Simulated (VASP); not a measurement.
# Bi (Fm-3m) in VASP: a series of runs

Runs on Bi. Level: PBEsol. Tasks: single point.

Program: VASP 6.6.1. These are calculated values, not measurements. Logs are shortened: lines on timing, memory, paths and dates and some standing lists are left out, and cuts for length are marked.

### Step 1. The cell of the first run

It takes space group Fm-3m (No. 225, cubic). The conventional cell has a = 4.599 Å, b = 4.599 Å, c = 4.599 Å, α = 90.00°, β = 90.00°, γ = 90.00°. Bi (site symmetry m-3m) has 12 Bi at 3.25 Å within 4.3 Å.

### Step 2. Single point, PBEsol

Contents of INCAR:

```
PREC = Accurate ; ENCUT = 520
EDIFF = 1E-6 ; ISMEAR = 0
SIGMA = 0.1 ; LREAL = F
LASPH = T ; NELM = 100
ALGO = Normal ; ISIF = 2
LWAVE = F ; LCHARG = F
GGA = PS ; NBANDS = 14
```

Contents of KPOINTS:

```
Automatic mesh
0
Gamma
  6 6 6
```

Contents of POSCAR:

```
Bi
1.0
    0.0000000000      2.2996016761      2.2996016761
    2.2996016761      0.0000000000      2.2996016761
    2.2996016761      2.2996016761      0.0000000000
Bi
1
Direct
    0.0000000000      0.0000000000      0.0000000000
```

Potentials or basis: VASP PAW PBE potentials, release 64 (Bi_d).

The run is started by

```console
$ cat potpaw_PBE.64/Bi_d/POTCAR > POTCAR
$ mpirun -np 1 vasp_std > vasp.out
```

OUTCAR:

```text
PREC = Accurate
   ENCUT = 520
   EDIFF = 1E-6
   ISMEAR = 0
   LREAL = F
   LASPH = T
   NELM = 100
   ISIF = 2
   GGA = PS

 ion  position               nearest neighbor table
   1  0.000  0.000  0.000-

  LATTYP: Found a face centered cubic cell.
 ALAT       =     4.5992033522

  Lattice vectors:

 A1 = (   0.0000000000,   2.2996016761,   2.2996016761)
 A2 = (   2.2996016761,   0.0000000000,   2.2996016761)
 A3 = (   2.2996016761,   2.2996016761,   0.0000000000)

Analysis of symmetry for initial positions (statically):
=====================================================================
 Subroutine PRICEL returns:
 Original cell was already a primitive cell.

 Routine SETGRP: Setting up the symmetry group for a
 face centered cubic supercell.

 Subroutine GETGRP returns: Found 48 space group operations
[... 9 lines left out ...]

 Routine SETGRP: Setting up the symmetry group for a
 face centered cubic supercell.

 Subroutine GETGRP returns: Found 48 space group operations
[... 11 lines left out ...]
                                     Primitive cell

  volume of cell :      24.3214

  direct lattice vectors                    reciprocal lattice vectors
     0.000000000  2.299601676  2.299601676    -0.217428960  0.217428960  0.217428960
     2.299601676  0.000000000  2.299601676     0.217428960 -0.217428960  0.217428960
     2.299601676  2.299601676  0.000000000     0.217428960  0.217428960 -0.217428960

  length of vectors
     3.252127878  3.252127878  3.252127878     0.376598005  0.376598005  0.376598005

  position of ions in fractional coordinates (direct lattice)
     0.000000000  0.000000000  0.000000000

  ion indices of the primitive-cell ions
   primitive index   ion index
                 1           1

----------------------------------------------------------------------------------------

 KPOINTS: Automatic mesh

Automatic generation of k-mesh.
 Grid dimensions read from file:
 generate k-points for:    6    6    6

 Generating k-lattice:

  Cartesian coordinates                     Fractional coordinates (reciprocal lattice)
    -0.036238160  0.036238160  0.036238160     0.166666667  0.000000000  0.000000000
     0.036238160 -0.036238160  0.036238160     0.000000000  0.166666667  0.000000000
     0.036238160  0.036238160 -0.036238160     0.000000000  0.000000000  0.166666667

  Length of vectors
     0.062766334  0.062766334  0.062766334

  Shift w.r.t. Gamma in fractional coordinates (k-lattice)
     0.000000000  0.000000000  0.000000000

 Subroutine IBZKPT returns following result:
 ===========================================

 Found     16 irreducible k-points:

 Following reciprocal coordinates:
            Coordinates               Weight
  0.000000  0.000000  0.000000      1.000000
  0.166667  0.000000  0.000000      8.000000
  0.333333  0.000000  0.000000      8.000000
  0.500000  0.000000  0.000000      4.000000
  0.166667  0.166667  0.000000      6.000000
  0.333333  0.166667  0.000000     24.000000
[... 8 lines left out ...]
 -0.333333  0.333333  0.166667     24.000000
 -0.333333  0.500000  0.166667     12.000000
   k-points           NKPTS =     16   k-points in BZ     NKDIM =     16   number of bands    NBANDS=     14
   number of dos      NEDOS =    301   number of ions     NIONS =      1
   total plane-waves  NPLWV =  13824
   dimension x,y,z NGX =    24 NGY =   24 NGZ =   24
   dimension x,y,z NGXF=    48 NGYF=   48 NGZF=   48
   ions per type =               1
   NGX,Y,Z   is equivalent  to a cutoff of  12.27, 12.27, 12.27 a.u.
   NGXF,Y,Z  is equivalent  to a cutoff of  24.54, 24.54, 24.54 a.u.
 SYSTEM =  unknown system
   PREC   = accura    normal or accurate (medium, high low for compatibility)
   ISTART =      0    job   : 0-new  1-cont  2-samecut
   ICHARG =      2    charge: 1-file 2-atom 10-const
   ISPIN  =      1    spin polarized calculation?
   LNONCOLLINEAR =      F non collinear calculations
   LSORBIT =      F    spin-orbit coupling
   LASPH  =      T    aspherical Exc in radial PAW
   ENCUT  =  520.0 eV  38.22 Ry    6.18 a.u.   6.05  6.05  6.05*2*pi/ulx,y,z
   NELM   =    100;   NELMIN=  2; NELMDL= -5     # of ELM steps
   EDIFF  = 0.1E-05   stopping-criterion for ELM
   LREAL  =      F    real-space projection
   EDIFFG = 0.1E-04   stopping-criterion for IOM
   NSW    =      0    number of steps for IOM
   IBRION =     -1    ionic relax: 0-MD 1-quasi-New 2-CG
   NFREE  =      0    steps in history (QN), initial steepest desc. (CG)
   ISIF   =      2    stress and relaxation
   ISYM   =      2    0-nonsym 1-usesym 2-fastsym
   POTIM  = 0.5000    time-step for ionic-motion
   TEBEG  =    0.0;   TEEND  =   0.0 temperature during run
   PSTRESS=    0.0 pullay stress
   NELECT =      15.0000    total number of electrons
   NUPDOWN=      -1.0000    fix difference up-down
   EMIN   =  10.00;   EMAX   =-10.00  energy-range for DOS
   EFERMI =   0.00;   METHOD = LEGACY
   ISMEAR =     0;   SIGMA  =   0.10  broadening in eV -4-tet -1-fermi 0-gaus
   EFERMI_NEDOS =   21; number of points for ismear=-14 and -15
   IALGO  =     38    algorithm
   IMIX   =      4    mixing-type and parameters
     AMIX     =   0.40;   BMIX     =  1.00
     AMIX_MAG =   1.60;   BMIX_MAG =  1.00
  volume/ion in A,a.u.               =      24.32       164.13
  Fermi-wavevector in a.u.,A,eV,Ry     =   1.393507  2.633347 26.420651  1.941863
  Thomas-Fermi vector in A             =   2.517147
   LORBIT       =      0    0 simple, 1 ext, 2 COOP (PROOUT), +10 PAW based schemes
   GGA     = PS    functional components
   LHFCALC =     F    Hartree Fock is set to
   AEXX    =    0.0000 exact exchange contribution
   IVDW    =     0    specifies the selected vdW correction
   LEPSILON=     F    determine dielectric tensor
   LRPA    =     F    only Hartree local field effects (RPA)
 non-spin polarized calculation
 Gauss-broadening in eV      SIGMA  =   0.10
  energy-cutoff  :      520.00
  volume of cell :       24.32
 maximum number of plane-waves:       662
   NGX = 13   NGY = 13   NGZ = 13

 number of electron      14.9999994 magnetization

 Free energy of the ion-electron system (eV)
  ---------------------------------------------------
  ext. energy  EPLUGINS =         0.00000000
  ---------------------------------------------------
  free energy    TOTEN  =        -3.90058407 eV

  energy without entropy =       -3.89005101  energy(sigma->0) =       -3.89531754

 E-fermi :  11.5702     XC(G=0): -11.6736

 val. band max:       10.9820580400   @ k =  -0.1667   0.1667   0.0000
 cond. band min:      11.5835639568   @ k =  -0.3333   0.3333   0.1667
 fundamental gap:      0.6015059168
 Fermi energy:        11.5701667413

 k-point     1 :       0.0000    0.0000    0.0000
  band No.  band energies     occupation
      1     -12.0155      2.00000
      2     -12.0155      2.00000
      3     -12.0155      2.00000
      4     -11.8465      2.00000
      5     -11.8465      2.00000
      6      -4.3695      2.00000
      7      18.0272      0.00000
      8      18.0272      0.00000
      9      18.0272      0.00000
     10      20.0417      0.00000
     11      23.2163      0.00000
     12      23.5566      0.00000
     13      23.5566      0.00000
     14      23.5566      0.00000

 k-point     2 :       0.1667    0.0000    0.0000
  band No.  band energies     occupation
      1     -12.0158      2.00000
      2     -11.9802      2.00000
      3     -11.9802      2.00000
      4     -11.8395      2.00000
      5     -11.8395      2.00000
      6      -3.7340      2.00000
      7      13.2297      0.00000
      8      17.3439      0.00000
      9      17.3439      0.00000
     10      19.6430      0.00000
     11      23.5654      0.00000
     12      24.2657      0.00000
     13      24.2657      0.00000
     14      24.8227      0.00000

 k-point     3 :       0.3333    0.0000    0.0000
  band No.  band energies     occupation
      1     -12.0256      2.00000
      2     -11.9813      2.00000
      3     -11.9813      2.00000
      4     -11.7511      2.00000
      5     -11.7511      2.00000
      6      -1.8781      2.00000
      7       7.5295      2.00000
      8      16.2586      0.00000
      9      16.2586      0.00000
     10      19.4945      0.00000
     11      21.4277      0.00000
     12      22.6644      0.00000
     13      22.6644      0.00000
     14      27.4966      0.00000

 k-point     4 :       0.5000    0.0000    0.0000
  band No.  band energies     occupation
      1     -12.0348      2.00000
      2     -11.9984      2.00000
      3     -11.9984      2.00000
      4     -11.6888      2.00000
      5     -11.6888      2.00000
      6       0.0023      2.00000
      7       4.3131      2.00000
      8      15.7830      0.00000
      9      15.7831      0.00000
     10      19.5949      0.00000
     11      20.5216      0.00000
     12      22.1193      0.00000
     13      22.1193      0.00000
     14      29.3698      0.00000

 k-point     5 :       0.1667    0.1667    0.0000
  band No.  band energies     occupation
      1     -12.0625      2.00000
      2     -11.9283      2.00000
      3     -11.9283      2.00000
      4     -11.8976      2.00000
      5     -11.8100      2.00000
      6      -3.5225      2.00000
      7      14.7259      0.00000
      8      15.4569      0.00000
      9      15.4569      0.00000
     10      18.6135      0.00000
     11      20.3919      0.00000
[... 140 lines left out ...]
 k-point    14 :       0.5000    0.3333    0.1667
  band No.  band energies     occupation
      1     -12.0448      2.00000
      2     -11.9848      2.00000
      3     -11.8723      2.00000
      4     -11.7510      2.00000
      5     -11.7298      2.00000
      6      -0.3356      2.00000
      7       8.0884      2.00000
      8      10.0844      2.00000
      9      12.7771      0.00000
     10      19.9082      0.00000
     11      20.8374      0.00000
     12      23.4561      0.00000
     13      28.4462      0.00000
     14      29.0439      0.00000

 k-point    15 :      -0.3333    0.3333    0.1667
  band No.  band energies     occupation
      1     -12.0109      2.00000
      2     -11.9647      2.00000
      3     -11.8563      2.00000
      4     -11.8106      2.00000
      5     -11.6890      2.00000
      6       1.2112      2.00000
      7       6.1580      2.00000
      8       9.2616      2.00000
      9      11.5836      0.84973
     10      20.0747      0.00000
     11      22.3021      0.00000
     12      25.3743      0.00000
     13      25.6039      0.00000
     14      29.3950      0.00000

 k-point    16 :      -0.3333    0.5000    0.1667
  band No.  band energies     occupation
      1     -12.0736      2.00000
      2     -12.0178      2.00000
      3     -11.7985      2.00000
      4     -11.7593      2.00000
      5     -11.6504      2.00000
      6       1.8594      2.00000
      7       6.4008      2.00000
      8       9.1204      2.00000
      9       9.9194      2.00000
     10      19.5581      0.00000
     11      20.2826      0.00000
     12      25.9128      0.00000
     13      26.7908      0.00000
     14      31.5278      0.00000

------------------------ aborting loop because EDIFF is reached ----------------------------------------

  FORCE on cell =-STRESS in cart. coord.  units (eV):
  Direction    XX          YY          ZZ          XY          YZ          ZX
  --------------------------------------------------------------------------------------
  -------------------------------------------------------------------------------------
  Total        3.1629663      3.1629663      3.1629663     -0.0000000      0.0000000     -0.0000000
  in kB      208.3614156    208.3614156    208.3614156     -0.0000000      0.0000000     -0.0000000
  external PRESSURE =     208.3614156 kB  Pullay stress =       0.0000000 kB

 VOLUME and BASIS-vectors are now :
 -----------------------------------------------------------------------------
  energy-cutoff  :      520.00
  volume of cell :       24.32
      direct lattice vectors                 reciprocal lattice vectors
     0.000000000  2.299601676  2.299601676    -0.217428960  0.217428960  0.217428960
     2.299601676  0.000000000  2.299601676     0.217428960 -0.217428960  0.217428960
     2.299601676  2.299601676  0.000000000     0.217428960  0.217428960 -0.217428960

 POSITION                                       TOTAL-FORCE (eV/Angst)
 -----------------------------------------------------------------------------------
      0.00000      0.00000      0.00000         0.000000      0.000000      0.000000
 -----------------------------------------------------------------------------------
    total drift:                               -0.000000      0.000000      0.000000

  FREE ENERGIE OF THE ION-ELECTRON SYSTEM (eV)
  ---------------------------------------------------
  free  energy   TOTEN  =        -3.9005840743 eV

  energy  without entropy=       -3.8900510140  energy(sigma->0) =       -3.89531754
```

Run time: 2.4 s. Hardware: 1 thread of Intel Xeon 6975P-C (Granite Rapids), shared host; peak memory 0.13 GiB.

What came out:

```
Free energy : -3.9006 eV
Pressure    : 20.8 GPa
```

Caveat: the k points lie up to 0.39 Å⁻¹ apart; the PAW data sets were made with another functional, which shifts forces and pressure a little; spin-orbit coupling is left out, which moves the levels of the heavy elements.

### Step 3. Single point, PBEsol

This run uses another cell than the first one, of 30.15 Å³/atom, 1.239 times its volume.

Contents of INCAR:

```
ALGO = Normal
EDIFF = 1E-6
ENCUT = 520
GGA = PS
ISIF = 2
ISMEAR = 0
LASPH = T
LCHARG = F
LREAL = F
LWAVE = F
NBANDS = 14
NELM = 100
PREC = Accurate
SIGMA = 0.1
```

Contents of KPOINTS:

```
k-points
0
Gamma
  8 8 8
```

Contents of POSCAR:

```
Bi
1.0
    0.0000000000      2.4702106607      2.4702106607
    2.4702106607      0.0000000000      2.4702106607
    2.4702106607      2.4702106607      0.0000000000
Bi
1
Direct
    0.0000000000      0.0000000000      0.0000000000
```

Potentials or basis: VASP PAW PBE potentials, release 64 (Bi_d).

The run is started by

```console
$ cat potpaw_PBE.64/Bi_d/POTCAR > POTCAR
$ mpirun -np 1 vasp_std > vasp.out
```

OUTCAR:

```text
EDIFF = 1E-6
   ENCUT = 520
   GGA = PS
   ISIF = 2
   ISMEAR = 0
   LASPH = T
   LREAL = F
   NELM = 100
   PREC = Accurate

 ion  position               nearest neighbor table
   1  0.000  0.000  0.000-

  LATTYP: Found a face centered cubic cell.
 ALAT       =     4.9404213214

  Lattice vectors:

 A1 = (   0.0000000000,   2.4702106607,   2.4702106607)
 A2 = (   2.4702106607,   0.0000000000,   2.4702106607)
 A3 = (   2.4702106607,   2.4702106607,   0.0000000000)

Analysis of symmetry for initial positions (statically):
[... 579 lines left out ...]
      8       7.8268      2.00000
      9       9.7895      0.00000
     10      15.7199      0.00000
     11      17.6392      0.00000
     12      22.0955      0.00000
     13      22.2000      0.00000
     14      22.3879      0.00000

 [... further k-points ...]
[... 5 lines left out ...]
  --------------------------------------------------------------------------------------
  -------------------------------------------------------------------------------------
  Total       -0.0122380     -0.0122380     -0.0122380      0.0000000     -0.0000000     -0.0000000
  in kB       -0.6504117     -0.6504117     -0.6504117      0.0000000     -0.0000000     -0.0000000
  external PRESSURE =      -0.6504117 kB  Pullay stress =       0.0000000 kB

 VOLUME and BASIS-vectors are now :
 -----------------------------------------------------------------------------
  energy-cutoff  :      520.00
  volume of cell :       30.15
      direct lattice vectors                 reciprocal lattice vectors
     0.000000000  2.470210661  2.470210661    -0.202411887  0.202411887  0.202411887
     2.470210661  0.000000000  2.470210661     0.202411887 -0.202411887  0.202411887
     2.470210661  2.470210661  0.000000000     0.202411887  0.202411887 -0.202411887

 POSITION                                       TOTAL-FORCE (eV/Angst)
 -----------------------------------------------------------------------------------
      0.00000      0.00000      0.00000        -0.000000      0.000000     -0.000000
 -----------------------------------------------------------------------------------
    total drift:                               -0.000000     -0.000000     -0.000000

  FREE ENERGIE OF THE ION-ELECTRON SYSTEM (eV)
  ---------------------------------------------------
  free  energy   TOTEN  =        -4.1536831054 eV

  energy  without entropy=       -4.1484816315  energy(sigma->0) =       -4.15108237
```

stdout:

```text
POSCAR found type information on POSCAR Bi
 POSCAR found :  1 types and       1 ions
 scaLAPACK will be used
 -----------------------------------------------------------------------------
|                                                                             |
|                                                                             |
|     You enforced a specific xc type in the INCAR file but a different       |
|     I HOPE YOU KNOW WHAT YOU ARE DOING!                                     |
|                                                                             |
 -----------------------------------------------------------------------------

 LDA part: xc-table for (Slater+PW92), standard interpolation
 POSCAR, INCAR and KPOINTS ok, starting setup
 FFT: planning ... GRIDC
 FFT: planning ... GRID_SOFT
 FFT: planning ... GRID
 WAVECAR not read
 entering main loop
```

Wall time 5.8 s (1 thread of Intel Xeon 6975P-C (Granite Rapids), shared host); peak memory 0.15 GiB.

What came out:

```yaml
Free_energy: -4.1537 eV
Pressure: -0.1 GPa
```

Levels at points of the mesh, in eV from the Fermi level:
```tsv
k point	band 3	band 4	band 5	band 6	band 7	band 8	band 9	band 10	band 11	band 12
(0.00, 0.00, 0.00)	-23.03	-22.96	-22.96	-13.84	5.15	5.15	5.15	9.05	9.19	10.97
(0.50, 0.00, 0.00)	-23.03	-22.87	-22.87	-10.81	-5.50	3.50	3.50	7.56	8.57	9.84
(0.50, 0.50, 0.00)	-22.88	-22.85	-22.85	-9.64	-4.66	0.35	0.35	4.05	5.27	17.14
```

Caveat: the PAW data sets were made with another functional, which shifts forces and pressure a little; spin-orbit coupling is left out, which moves the levels of the heavy elements.
